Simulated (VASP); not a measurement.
Here is a VASP 6.6.1 calculation.

INCAR

```
SYSTEM = Gd
PREC = Accurate
ENCUT = 520
EDIFF = 1E-6
ISMEAR = -1
SIGMA = 0.05
LREAL = .FALSE.
LASPH = .TRUE.
NELM = 150
ALGO = Normal
ISIF = 2
LWAVE = .FALSE.
LCHARG = .TRUE.
ISPIN = 2
MAGMOM = 8.8
LORBIT = 11
NUPDOWN = 8.8
LMAXMIX = 6
GGA = PE
LELF = .TRUE.
LVHAR = .TRUE.
NBANDS = 19
```

KPOINTS

```
Automatic mesh
0
G
  8 8 8
  0 0 0
```

POSCAR

```
Gd
1.0
   -2.0250000000      2.0250000000      2.0250000000
    2.0250000000     -2.0250000000      2.0250000000
    2.0250000000      2.0250000000     -2.0250000000
Gd
1
Direct
    0.0000000000      0.0000000000      0.0000000000
```

Potentials or basis: VASP PAW PBE potentials, release 64 (Gd).

The run is started by

```sh
$ cat potpaw_PBE.64/Gd/POTCAR > POTCAR
$ mpirun -np 1 vasp_std > vasp.out
```

(1) Predict the pressure.

Results:

(1) 2.3 GPa.

Caveat: the total moment is fixed, so each spin has its own Fermi level and the state may be an excited one.

Timing: the PBE single point behind this needed 35 s on one MPI rank of AMD EPYC 9R45 (Zen 5). The host was shared with other jobs.
